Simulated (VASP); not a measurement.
Wanted: the native input for a VASP 6.6.1 run.

| Property | Result |
| --- | --- |
| Task | single point |
| Functional | PBE |
| Potentials or basis | VASP PAW PBE potentials, release 64 (Pb_d) |
| Cutoff | 500 eV |
| k mesh | 12 × 12 × 12 |
| Occupations | gaussian, width 0.1 eV |
| Spin | no spin polarisation |
| Dipole correction | no |
| Further INCAR settings | ALGO = Normal; EDIFF = 1e-06; NBANDS = 13 |

The structure of Pb lies in POSCAR:

```
Pb
1.0
    3.2543778865      0.0000000000      0.0000000000
    0.0000000000      3.2543778865      0.0000000000
    0.0000000000      0.0000000000      3.2543778865
Pb
1
Direct
    0.0000000000      0.0000000000      0.0000000000
```

The input as run:

INCAR

```
SYSTEM = Pb
  ALGO = Normal
  EDIFF = 1E-6
  ENCUT = 500
  GGA = PE
  GGA_COMPAT = .False.
  ISIF = 2
  ISMEAR = 0
  LASPH = .True.
  LCHARG = .False.
  LREAL = .False.
  LWAVE = .False.
  NBANDS = 13
  NELM = 120
  PREC = Accurate
  SIGMA = 0.1
```

KPOINTS

```
k-points
0
Gamma
  12 12 12
  0 0 0
```

Potentials or basis: VASP PAW PBE potentials, release 64 (Pb_d).

Command:

```bash
$ cat potpaw_PBE.64/Pb_d/POTCAR > POTCAR
$ mpirun -np 1 vasp_std > vasp.out
```

It gave:

```yaml
Pressure: -0.1 GPa
Band_gap_on_the_k_mesh: zero (band 7 reaches 10.54 eV, above the bottom of band 8 at 3.95 eV)
```

Caveat: spin-orbit coupling is left out, which moves the levels of the heavy elements.

Wall time 25 s on 1 thread of AMD EPYC 7R43 64-Core Processor (Zen 3) (shared host), peak memory 0.12 GiB.
